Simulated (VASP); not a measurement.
Wanted: the native input for a VASP 6.6.1 run.

```yaml
Task: single point
Functional: PBE
Potentials_or_basis: VASP PAW PBE potentials, release 64 (Nb_sv)
Cutoff: 500 eV
k_mesh: 16 × 16 × 16
Occupations: methfessel-paxton, width 0.1 eV
Spin: no spin polarisation
Dipole_correction: no
Further_INCAR_settings: ALGO = Normal; EDIFF = 1e-06; NBANDS = 12
```

The structure of Nb lies in POSCAR:

```
Nb
1.0
   -1.6542874475      1.6542874475      1.6542874475
    1.6542874475     -1.6542874475      1.6542874475
    1.6542874475      1.6542874475     -1.6542874475
Nb
1
Direct
    0.0000000000      0.0000000000      0.0000000000
```

The input as run:

INCAR

```
PREC = Accurate ; ENCUT = 500
EDIFF = 1E-6 ; ISMEAR = 1
SIGMA = 0.1 ; LREAL = F
LASPH = T ; NELM = 120
ALGO = Normal ; ISIF = 2
LWAVE = F ; LCHARG = F
GGA = PE ; NBANDS = 12
GGA_COMPAT = F
```

KPOINTS

```
Automatic mesh
0
Gamma
  16 16 16
```

Potentials or basis: VASP PAW PBE potentials, release 64 (Nb_sv).

Run with:

```sh
$ cat potpaw_PBE.64/Nb_sv/POTCAR > POTCAR
$ mpirun -np 1 vasp_std > vasp.out
```

It gave:

```yaml
Pressure: -0.4 GPa
Band_gap_on_the_k_mesh: zero (an odd number of electrons rules out a gap without spin polarisation)
```

Wall time 39 s on 1 thread of Intel Xeon 8481C, on a shared host, peak memory 0.16 GiB.
